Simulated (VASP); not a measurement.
MgSe:

```xyz
4
Lattice="4.2228 0.0000 0.0000 -2.1114 3.6571 0.0000 0.0000 0.0000 6.4511" Properties=species:S:1:pos:R:3 pbc="T T T"
Mg    0.0000    2.4380   -0.0576
Mg    2.1114    1.2190    3.1680
Se    0.0000    2.4380    2.4767
Se    2.1114    1.2190    5.7023
```

This cell differs from its parent crystal: uniaxial z strain -5.3%.

Base run:

* Program: VASP 6.6.1
* Functional: PBE
* Potentials or basis: VASP PAW PBE potentials, release 64 (Mg, Se)
* Cutoff: 600 eV
* k mesh: 12 × 12 × 4
* Occupations: fermi-dirac, width 0.02 eV
* Spin: no spin polarisation

Its results: band gap on the k mesh 2.65 eV; pressure 3.9 GPa; largest force 0.016 eV/Å.

Task: The run is repeated on the same cell with these changes: functional from PBE to r2SCAN; cutoff from 600 eV to 660 eV; occupations from fermi-dirac, width 0.02 eV to gaussian, width 0.01 eV. What comes out?

Result: Band gap on the k mesh 3.34 eV; pressure 2.6 GPa; largest force 0.006 eV/Å.

Caveats: the cell stands under pressure (at least some runs); the PAW data sets were made with another functional, which shifts forces and pressure a little (at least some runs).

A k mesh can miss the band edges.

Wall times with 4 atoms in the input: PBE single point, 42 s; r2SCAN single point, 3.2 min. They ran on one MPI rank of Intel Xeon 6975P-C (Granite Rapids). Launch command: `mpirun -np 1 vasp_std > vasp.out`. The times give a sense of scale, and aren't a controlled comparison. The hosts were shared, so the times are rough.
